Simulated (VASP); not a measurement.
Write the native input for VASP 6.6.1 that does the following.

```yaml
Task: relaxation of cell and atoms
Functional: PBE
Potentials_or_basis: VASP PAW PBE potentials, release 64 (Cs_sv, La, B)
Cutoff: 600 eV
k_mesh: 3 × 3 × 2
Occupations: gaussian, width 0.2 eV
Spin: no spin polarisation
Dipole_correction: no
Further_INCAR_settings: ALGO = Normal; EDIFF = 1e-07; IBRION = 2; EDIFFG = -0.08; NSW = 36; ISIF = 3
```

The structure of Cs4La3B lies in POSCAR:

```
Cs4La3B
1.0
    3.8044634000     -4.0487768800      0.0000000000
    3.8044634000      4.0487768800      0.0000000000
    0.0000000000      0.0000000000     12.1777752200
Cs La B
4 3 1
Direct
    0.0000000000      0.5000000000      0.2012548000
    0.5000000000      0.0000000000      0.7987452000
    0.0000000000      0.5000000000      0.7987452000
    0.5000000000      0.0000000000      0.2012548000
    0.0000000000      0.5000000000      0.5000000000
    0.5000000000      0.0000000000      0.5000000000
    0.5000000000      0.5000000000      0.5000000000
    0.0000000000      0.0000000000      0.5000000000
```

The cell was generated, and may not be a known phase.

These files were run (other wordings do the same):

INCAR

```
PREC = Accurate
ENCUT = 600
EDIFF = 1E-7
ISMEAR = 0
SIGMA = 0.2
LREAL = F
LASPH = T
NELM = 100
ALGO = Normal
ISIF = 3
LWAVE = F
LCHARG = F
GGA = PE
IBRION = 2
NSW = 36
EDIFFG = -0.08
```

KPOINTS

```
Automatic mesh
0
Gamma
  3 3 2
```

Potentials or basis: VASP PAW PBE potentials, release 64 (Cs_sv, La, B).

Command:

```sh
$ cat potpaw_PBE.64/Cs_sv/POTCAR potpaw_PBE.64/La/POTCAR potpaw_PBE.64/B/POTCAR > POTCAR
$ mpirun -np 1 vasp_std > vasp.out
```

It gave:

```
Relaxed volume                        : 56.82 Å³/atom
Relaxed cell                          : a = 5.982 Å, b = 5.982 Å, c = 12.712 Å, α = 90.00°, β = 90.00°, γ = 92.02°
Space group after relaxing (to 0.1 Å) : Cmmm (No. 65)
Energy gained by relaxing             : 99.0 meV/atom
Ionic steps                           : 6
Pressure after relaxing               : 0.0 GPa
Largest force after relaxing          : 0.028 eV/Å
Band gap on the k mesh                : zero (bands 36 and 37 overlap by 0.04 eV)
```

Caveat: the k points lie up to 0.35 Å⁻¹ apart in the final cell; the volume moved by over 15 % at a fixed basis, so the end points are rough; spin-orbit coupling is left out, which moves the levels of the heavy elements.

Wall time 33 min on 1 thread of Intel(R) Xeon(R) 6975P-C (Granite Rapids), with other jobs on the host, peak memory 0.64 GiB.
